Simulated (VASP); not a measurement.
# Zn3Ga5N5O3 (P1) in VASP: single point with r2SCAN

Aim: the single point of Zn3Ga5N5O3 with r2SCAN.

Program: VASP 6.6.1. These are calculated values, not measurements. Logs are shortened: lines on timing, memory, paths and dates and some standing lists are left out, and cuts for length are marked.

**1. The cell of the first run**

The typed cell holds 96 atoms: a = 9.658 Å, b = 11.162 Å, c = 10.455 Å, α = 90.00°, β = 90.00°, γ = 90.00°.

**2. Single point, r2SCAN**

POSCAR reads:

```
Zn3Ga5N5O3
1.0
    9.6579590000      0.0000000000      0.0000000000
    0.0000000000     11.1617470000      0.0000000000
    0.0000000000      0.0000000000     10.4548560000
Zn Ga N O
18 30 30 18
Direct
    0.1657630000      0.1000450000      0.2599650000
    0.9770730000      0.3232560000      0.7629070000
    0.8365320000      0.0886550000      0.7535720000
    0.6628350000      0.3309420000      0.2479080000
    0.6828170000      0.3347260000      0.7559550000
    0.5014810000      0.5843390000      0.2497580000
    0.5263070000      0.5809830000      0.7564100000
    0.6570270000      0.8254290000      0.7553040000
    0.3334370000      0.1519100000      0.4915530000
    0.3353170000      0.1608060000      0.0062000000
    0.1639310000      0.4066890000      0.9963870000
    0.6553500000      0.1723040000      0.4947920000
    0.6585510000      0.1742490000      0.0058860000
    0.5131710000      0.4226560000      0.0065780000
    0.1684310000      0.9188850000      0.4882870000
    0.8312250000      0.4033970000      0.5046720000
    0.6627900000      0.6681480000      0.0010690000
    0.8290680000      0.9135720000      0.0018190000
    0.1585060000      0.0901520000      0.7575990000
    0.9883680000      0.3290490000      0.2507380000
    0.5012190000      0.0858640000      0.2528590000
    0.5059510000      0.0764420000      0.7561570000
    0.3480950000      0.3288730000      0.2438940000
    0.3425300000      0.3342200000      0.7522380000
    0.1720770000      0.5835270000      0.2434230000
    0.1634540000      0.5869050000      0.7483300000
    0.9959760000      0.8377800000      0.2524650000
    0.9977280000      0.8305300000      0.7530200000
    0.8304940000      0.0839690000      0.2431510000
    0.3397180000      0.8322990000      0.2494740000
    0.3370000000      0.8395900000      0.7504920000
    0.8162860000      0.5776790000      0.2446220000
    0.8315620000      0.5785160000      0.7514990000
    0.6680670000      0.8346280000      0.2493780000
    0.0066960000      0.1673170000      0.5039590000
    0.9993500000      0.1678700000      0.0046560000
    0.1629760000      0.4092290000      0.4962540000
    0.9940540000      0.6710960000      0.5021790000
    0.9884580000      0.6682390000      0.9924960000
    0.5112040000      0.4199670000      0.4938570000
    0.3425850000      0.6728120000      0.4963620000
    0.3427670000      0.6635350000      0.0022350000
    0.1584840000      0.9200990000      0.9960400000
    0.8312120000      0.4135450000      0.9995580000
    0.6636490000      0.6715120000      0.5005840000
    0.4994870000      0.9182460000      0.4974270000
    0.5214550000      0.9272920000      0.0038620000
    0.8354330000      0.9139260000      0.4940500000
    0.9938120000      0.1678890000      0.1893210000
    0.0050070000      0.1652120000      0.6853550000
    0.3357200000      0.1688690000      0.1940840000
    0.0045700000      0.6676310000      0.6852710000
    0.6668630000      0.1587230000      0.1944490000
    0.4931880000      0.4208170000      0.1930800000
    0.3213960000      0.6724330000      0.1835180000
    0.8410700000      0.4221320000      0.1876150000
    0.8416560000      0.4236550000      0.6856410000
    0.6697480000      0.6729210000      0.1953990000
    0.6797840000      0.6658440000      0.6794350000
    0.4977740000      0.9167060000      0.1876810000
    0.4903040000      0.9186340000      0.6832630000
    0.8372450000      0.9167130000      0.1955090000
    0.1599340000      0.0837590000      0.4451620000
    0.1610120000      0.0801380000      0.9395520000
    0.0065920000      0.3314590000      0.4350000000
    0.9980890000      0.3296430000      0.9475470000
    0.5006730000      0.0762220000      0.4371240000
    0.4968220000      0.0804290000      0.9338370000
    0.9993280000      0.8273590000      0.4352570000
    0.0061010000      0.8283020000      0.9359730000
    0.6631860000      0.3358040000      0.4391510000
    0.6702300000      0.3354530000      0.9385750000
    0.4978380000      0.5851120000      0.4494220000
    0.4894940000      0.5854140000      0.9332740000
    0.3351320000      0.8295270000      0.4342080000
    0.8385260000      0.5796800000      0.9375480000
    0.6680800000      0.8359710000      0.4398330000
    0.6639280000      0.8353640000      0.9381620000
    0.3322080000      0.1706550000      0.6984570000
    0.1666340000      0.4202400000      0.1994450000
    0.1935980000      0.4317960000      0.6777170000
    0.0044920000      0.6658200000      0.1868080000
    0.6598870000      0.1576280000      0.6898130000
    0.4926220000      0.4103790000      0.6794830000
    0.3154180000      0.6790390000      0.6833210000
    0.1647850000      0.9038590000      0.1810360000
    0.1669010000      0.9170610000      0.7025410000
    0.8493480000      0.9146880000      0.6780870000
    0.3326990000      0.3456230000      0.4406510000
    0.3306520000      0.3352130000      0.9263500000
    0.1635080000      0.5819750000      0.4359150000
    0.1665950000      0.5901010000      0.9320350000
    0.8425290000      0.0781110000      0.4403590000
    0.8426030000      0.0833870000      0.9404870000
    0.3235490000      0.8310320000      0.9347990000
    0.8377170000      0.5937500000      0.4304770000
```

INCAR.step1 reads:

```
PREC = Accurate
ENCUT = 770
ISMEAR = -1
SIGMA = 0.05
LREAL = Auto
LASPH = True
NELM = 120
NBANDS = 486
ISYM = -1
GGA = PE
ALGO = Normal
EDIFF = 1E-5
LWAVE = True
LCHARG = False
GGA_COMPAT = False
KPAR = 1
```

INCAR.step2 reads:

```
PREC = Accurate
ENCUT = 770
EDIFF = 1E-6
ISMEAR = -1
SIGMA = 0.05
LREAL = Auto
LASPH = True
NELM = 120
ALGO = Normal
ISIF = 2
LWAVE = False
LCHARG = True
METAGGA = R2SCAN
LMIXTAU = True
LELF = True
LVHAR = True
NBANDS = 486
ISYM = -1
ISTART = 1
GGA_COMPAT = False
KPAR = 1
```

KPOINTS reads:

```
explicit points
1
Reciprocal
  0.25000000   0.25000000   0.25000000 1
```

Potentials or basis: VASP PAW PBE potentials, release 64 (Zn, Ga_d, N, O).

On the command line:

```console
$ cat potpaw_PBE.64/Zn/POTCAR potpaw_PBE.64/Ga_d/POTCAR potpaw_PBE.64/N/POTCAR potpaw_PBE.64/O/POTCAR > POTCAR
$ cp INCAR.step1 INCAR
$ mpirun -np 8 vasp_std > vasp.out
$ cp INCAR.step2 INCAR
$ mpirun -np 8 vasp_std > vasp.out
```

OUTCAR:

```text
PREC = Accurate
   ENCUT = 770
   EDIFF = 1E-6
   ISMEAR = -1
   LREAL = Auto
   LASPH = True
   NELM = 120
   ISIF = 2
   METAGGA = R2SCAN
   ISYM = -1
   ISTART = 1

 ion  position               nearest neighbor table
   1  0.166  0.100  0.260-  51 1.94  63 1.95  49 1.97  86 2.34   9 2.97
   2  0.977  0.323  0.763-  57 1.90  66 1.94  50 1.96   5 2.85   3 2.95
   3  0.837  0.089  0.754-  94 1.96  50 1.97  83 1.99  88 2.10   2 2.95
   4  0.663  0.331  0.248-  71 2.00  53 2.00  54 2.00  56 2.10
   5  0.683  0.335  0.756-  72 1.91  57 1.97  83 2.11  84 2.17   2 2.85
   6  0.501  0.584  0.250-  54 1.92  58 1.99  73 2.09  55 2.11
   7  0.526  0.581  0.756-  74 1.88  59 1.93  84 2.09  85 2.44  33 2.95   8 3.01  17 3.04
   8  0.657  0.825  0.755-  78 1.92  59 1.96  61 2.06  88 2.26   7 3.01
   9  0.333  0.152  0.492-  63 1.90  67 1.91  79 2.17  89 2.23   1 2.97
  10  0.335  0.161  0.006-  68 1.95  51 1.97  64 2.03  90 2.12
  11  0.164  0.407  0.996-  66 1.89  90 1.94  80 2.13  92 2.16
  12  0.655  0.172  0.495-  71 1.92  67 1.94  83 2.05  93 2.17
  13  0.659  0.174  0.006-  72 1.94  53 1.98  68 2.03  94 2.16
  14  0.513  0.423  0.007-  72 1.94  54 1.96  74 1.98  90 2.18
  15  0.168  0.919  0.488-  63 1.90  75 1.98  69 2.00  87 2.24
  16  0.831  0.403  0.505-  57 1.91  71 1.92  65 2.01  96 2.26
  17  0.663  0.668  0.001-  78 1.98  58 2.03  74 2.04  76 2.07   7 3.04
  18  0.829  0.914  0.002-  78 1.94  94 2.01  62 2.03  70 2.07  47 2.97
  19  0.159  0.090  0.758-  50 1.86  64 1.91  79 2.00  87 2.02
  20  0.988  0.329  0.251-  56 1.88  49 1.91  65 1.93  80 2.07
  21  0.501  0.086  0.253-  53 1.90  67 1.93  51 1.95  60 2.01
  22  0.506  0.076  0.756-  68 1.86  83 1.87  61 1.93  79 2.07
  23  0.348  0.329  0.244-  54 1.82  51 1.86  89 2.07  80 2.08
  24  0.343  0.334  0.752-  90 1.82  84 1.84  79 1.91  81 1.97
[... 54 lines left out ...]
  79  0.332  0.171  0.698-  24 1.91  19 2.00  22 2.07   9 2.17
  80  0.167  0.420  0.199-  25 1.88  20 2.07  23 2.08  11 2.13
  81  0.194  0.432  0.678-  26 1.90  37 1.94  24 1.97
  82  0.004  0.666  0.187-  25 1.95  39 2.04  27 2.04  32 2.15
  83  0.660  0.158  0.690-  22 1.87   3 1.99  12 2.05   5 2.11
  84  0.493  0.410  0.679-  24 1.84  40 1.95   7 2.09   5 2.17
  85  0.315  0.679  0.683-  26 1.92  31 1.94  41 1.97   7 2.44
  86  0.165  0.904  0.181-  27 1.94  43 1.94  30 2.00   1 2.34
  87  0.167  0.917  0.703-  31 1.92  28 1.97  19 2.02  15 2.24
  88  0.849  0.915  0.678-  28 1.88  48 1.93   3 2.10   8 2.26
  89  0.333  0.346  0.441-  37 1.88  40 1.99  23 2.07   9 2.23
  90  0.331  0.335  0.926-  24 1.82  11 1.94  10 2.12  14 2.18
  91  0.164  0.582  0.436-  25 2.01  37 2.03  38 2.04  41 2.10
  92  0.167  0.590  0.932-  26 1.92  42 2.03  39 2.03  11 2.16
  93  0.843  0.078  0.440-  48 1.92  35 1.99  29 2.07  12 2.17
  94  0.843  0.083  0.940-  36 1.91   3 1.96  18 2.01  13 2.16
  95  0.324  0.831  0.935-  31 1.93  43 1.98  42 2.01  47 2.31
  96  0.838  0.594  0.430-  38 1.89  32 1.96  45 2.03  16 2.26

IMPORTANT INFORMATION: All symmetrisations will be switched off!
NOSYMM: (Re-)initialisation of all symmetry stuff for point group C_1.

----------------------------------------------------------------------------------------

                                     Primitive cell

  volume of cell :    1127.0303

  direct lattice vectors                    reciprocal lattice vectors
     9.657959000  0.000000000  0.000000000     0.103541545  0.000000000  0.000000000
     0.000000000 11.161747000  0.000000000     0.000000000  0.089591710  0.000000000
     0.000000000  0.000000000 10.454856000     0.000000000  0.000000000  0.095649333

  length of vectors
[... 220 lines left out ...]
   ISTART =      1    job   : 0-new  1-cont  2-samecut
   ICHARG =      0    charge: 1-file 2-atom 10-const
   ISPIN  =      1    spin polarized calculation?
   LNONCOLLINEAR =      F non collinear calculations
   LSORBIT =      F    spin-orbit coupling
   LASPH  =      T    aspherical Exc in radial PAW
   ENCUT  =  770.0 eV  56.59 Ry    7.52 a.u.  21.85 25.25 23.65*2*pi/ulx,y,z
   NELM   =    120;   NELMIN=  2; NELMDL=  0     # of ELM steps
   EDIFF  = 0.1E-05   stopping-criterion for ELM
   LREAL  =      T    real-space projection
   EDIFFG = 0.1E-04   stopping-criterion for IOM
   NSW    =      0    number of steps for IOM
   IBRION =     -1    ionic relax: 0-MD 1-quasi-New 2-CG
   NFREE  =      0    steps in history (QN), initial steepest desc. (CG)
   ISIF   =      2    stress and relaxation
   ISYM   =     -1    0-nonsym 1-usesym 2-fastsym
   POTIM  = 0.5000    time-step for ionic-motion
   TEBEG  =    0.0;   TEEND  =   0.0 temperature during run
   PSTRESS=    0.0 pullay stress
   NELECT =     864.0000    total number of electrons
   NUPDOWN=      -1.0000    fix difference up-down
   EMIN   =  10.00;   EMAX   =-10.00  energy-range for DOS
   EFERMI =   0.00;   METHOD = LEGACY
   ISMEAR =    -1;   SIGMA  =   0.05  broadening in eV -4-tet -1-fermi 0-gaus
   EFERMI_NEDOS =   21; number of points for ismear=-14 and -15
   IALGO  =     38    algorithm
   IMIX   =      4    mixing-type and parameters
     AMIX     =   0.40;   BMIX     =  1.00
     AMIX_MAG =   1.60;   BMIX_MAG =  1.00
  volume/ion in A,a.u.               =      11.74        79.22
  Fermi-wavevector in a.u.,A,eV,Ry     =   1.498307  2.831390 30.544054  2.244925
  Thomas-Fermi vector in A             =   2.610083
   LORBIT       =      0    0 simple, 1 ext, 2 COOP (PROOUT), +10 PAW based schemes
   METAGGA = R2SCAN    functional components
   LHFCALC =     F    Hartree Fock is set to
   AEXX    =    0.0000 exact exchange contribution
   IVDW    =     0    specifies the selected vdW correction
   LEPSILON=     F    determine dielectric tensor
   LRPA    =     F    only Hartree local field effects (RPA)
 non-spin polarized calculation
  energy-cutoff  :      770.00
  volume of cell :     1127.03
 maximum number of plane-waves:     54700
 NGX is ok and might be reduce to    90

 number of electron     864.0000026 magnetization

 Free energy of the ion-electron system (eV)
  ---------------------------------------------------
  ext. energy  EPLUGINS =         0.00000000
  ---------------------------------------------------
  free energy    TOTEN  =      -971.99137315 eV

  energy without entropy =     -971.99136200  energy(sigma->0) =     -971.99136757

 E-fermi :   5.0496     XC(G=0): -12.2028

 val. band max:        4.4261493030   @ k =   0.2500   0.2500   0.2500
 cond. band min:       5.6695895325   @ k =   0.2500   0.2500   0.2500
 fundamental gap:      1.2434402295
 Fermi energy:         5.0495713111

 k-point     1 :       0.2500    0.2500    0.2500
  band No.  band energies     occupation
      1     -17.6266      2.00000
      2     -17.3305      2.00000
      3     -17.1922      2.00000
      4     -17.1649      2.00000
      5     -16.9811      2.00000
      6     -16.9148      2.00000
[... 436 lines left out ...]
    443       8.1354      0.00000
    444       8.2037      0.00000
 [bands above 444 left out]

------------------------ aborting loop because EDIFF is reached ----------------------------------------

  FORCE on cell =-STRESS in cart. coord.  units (eV):
  Direction    XX          YY          ZZ          XY          YZ          ZX
  --------------------------------------------------------------------------------------
  -------------------------------------------------------------------------------------
  Total        8.9193899      8.6187320      8.2602602     -0.9836105     -0.2173515     -2.3403190
  in kB       12.6797341     12.2523212     11.7427205     -1.3982930     -0.3089852     -3.3269790
  external PRESSURE =      12.2249252 kB  Pullay stress =       0.0000000 kB

 VOLUME and BASIS-vectors are now :
 -----------------------------------------------------------------------------
  energy-cutoff  :      770.00
  volume of cell :     1127.03
      direct lattice vectors                 reciprocal lattice vectors
     9.657959000  0.000000000  0.000000000     0.103541545  0.000000000  0.000000000
     0.000000000 11.161747000  0.000000000     0.000000000  0.089591710  0.000000000
     0.000000000  0.000000000 10.454856000     0.000000000  0.000000000  0.095649333

 POSITION                                       TOTAL-FORCE (eV/Angst)
 -----------------------------------------------------------------------------------
      1.60093      1.11668      2.71790        -0.007861     -0.058607     -0.025482
      9.43653      3.60810      7.97608         0.029037      0.019009     -0.002546
      8.07919      0.98954      7.87849        -0.068962     -0.034232     -0.025981
      6.40163      3.69389      2.59184         0.008634      0.008137     -0.032527
      6.59462      3.73613      7.90340        -0.046744     -0.031127     -0.072439
      4.84328      6.52224      2.61118         0.025418      0.008817     -0.015542
[... 88 lines left out ...]
      3.12482      9.27577      9.77319        -0.060771     -0.023407     -0.026625
      8.09064      6.62729      4.50058         0.043076      0.059456     -0.007444
 -----------------------------------------------------------------------------------
    total drift:                                0.064641     -0.022546      0.020293

  FREE ENERGIE OF THE ION-ELECTRON SYSTEM (eV)
  ---------------------------------------------------
  free  energy   TOTEN  =      -971.9913731468 eV

  energy  without entropy=     -971.9913620001  energy(sigma->0) =     -971.99136757
```

It took 24 min on 8 MPI ranks of AMD EPYC 7R13 (Zen 3), shared host; peak memory 0.59 GiB.

What came out:

```yaml
Free_energy: -971.9914 eV
Pressure: 1.2 GPa
Largest_force: 0.207 eV/Å
Band_gap_on_the_k_mesh: 1.24 eV
```

Forces on the atoms (eV/Å):
```
Zn  -0.008 -0.059 -0.025
Zn   0.029  0.019 -0.003
Zn  -0.069 -0.034 -0.026
Zn   0.009  0.008 -0.033
Zn  -0.047 -0.031 -0.072
Zn   0.025  0.009 -0.016
Zn  -0.032 -0.056 -0.053
Zn   0.035  0.045 -0.040
Zn   0.017  0.078  0.034
Zn   0.017  0.059  0.015
Zn   0.058  0.045  0.047
Zn   0.064 -0.003  0.026
Zn   0.021 -0.033  0.000
Zn  -0.008 -0.017  0.017
Zn   0.007  0.005  0.042
Zn  -0.023  0.028 -0.041
Zn  -0.015 -0.025  0.002
Zn   0.003  0.039 -0.015
Ga  -0.017  0.016 -0.030
Ga  -0.024 -0.012 -0.017
Ga   0.030  0.032 -0.001
Ga   0.004  0.006  0.024
Ga   0.065  0.011 -0.028
Ga   0.027 -0.015 -0.006
Ga   0.024  0.015 -0.001
Ga  -0.006  0.009 -0.008
Ga  -0.044  0.029 -0.017
Ga  -0.015  0.007  0.003
Ga  -0.047  0.035  0.008
Ga   0.003  0.038 -0.015
Ga   0.056  0.022 -0.003
Ga  -0.046 -0.022 -0.006
Ga  -0.023 -0.059 -0.018
Ga  -0.009 -0.021 -0.033
Ga   0.004 -0.029  0.007
Ga  -0.019  0.027  0.013
Ga  -0.042 -0.026 -0.027
Ga  -0.027  0.006 -0.008
Ga  -0.043 -0.030 -0.017
Ga   0.082 -0.045 -0.030
Ga   0.034  0.002 -0.020
Ga   0.073 -0.033 -0.025
Ga   0.025  0.034  0.012
Ga  -0.049 -0.048 -0.009
Ga   0.008 -0.027  0.028
Ga   0.010  0.052 -0.021
Ga   0.049 -0.001 -0.018
Ga  -0.033  0.011 -0.002
N   -0.066  0.031 -0.041
N    0.112 -0.060 -0.053
N    0.062  0.075  0.082
N    0.073  0.012 -0.005
N    0.022 -0.135  0.082
N   -0.174 -0.091  0.051
N   -0.138  0.019 -0.006
N    0.112  0.081  0.017
N    0.020  0.157  0.047
N    0.118  0.050  0.083
N    0.095 -0.025 -0.107
N   -0.054 -0.028 -0.006
N   -0.107  0.011 -0.006
N    0.058 -0.019  0.096
N   -0.126  0.064  0.045
N   -0.054 -0.077 -0.051
N    0.137  0.008 -0.017
N   -0.051 -0.055  0.054
N    0.009 -0.140 -0.046
N    0.002 -0.119 -0.113
N   -0.063 -0.085 -0.021
N    0.106 -0.041 -0.019
N   -0.116  0.102  0.042
N    0.099  0.060  0.029
N   -0.062  0.019  0.099
N   -0.171  0.095  0.067
N    0.053 -0.098 -0.006
N    0.137  0.024 -0.002
N    0.024  0.000  0.018
N   -0.105  0.086  0.051
O   -0.005  0.024  0.056
O   -0.008  0.036  0.054
O    0.057  0.022  0.001
O    0.041 -0.003  0.018
O   -0.052 -0.038  0.024
O   -0.092 -0.029 -0.038
O   -0.061 -0.009 -0.008
O   -0.002 -0.060  0.000
O    0.003 -0.019  0.062
O    0.046 -0.007 -0.037
O   -0.046  0.051  0.020
O   -0.031 -0.012 -0.112
O   -0.015 -0.016 -0.003
O   -0.012  0.064 -0.013
O    0.041 -0.039  0.011
O    0.067  0.020  0.042
O   -0.061 -0.023 -0.027
O    0.043  0.059 -0.007
```

Caveat: the PAW data sets were made with another functional, which shifts forces and pressure a little; a shifted mesh leaves out Γ, where band edges can lie. A k mesh can miss the band edges.
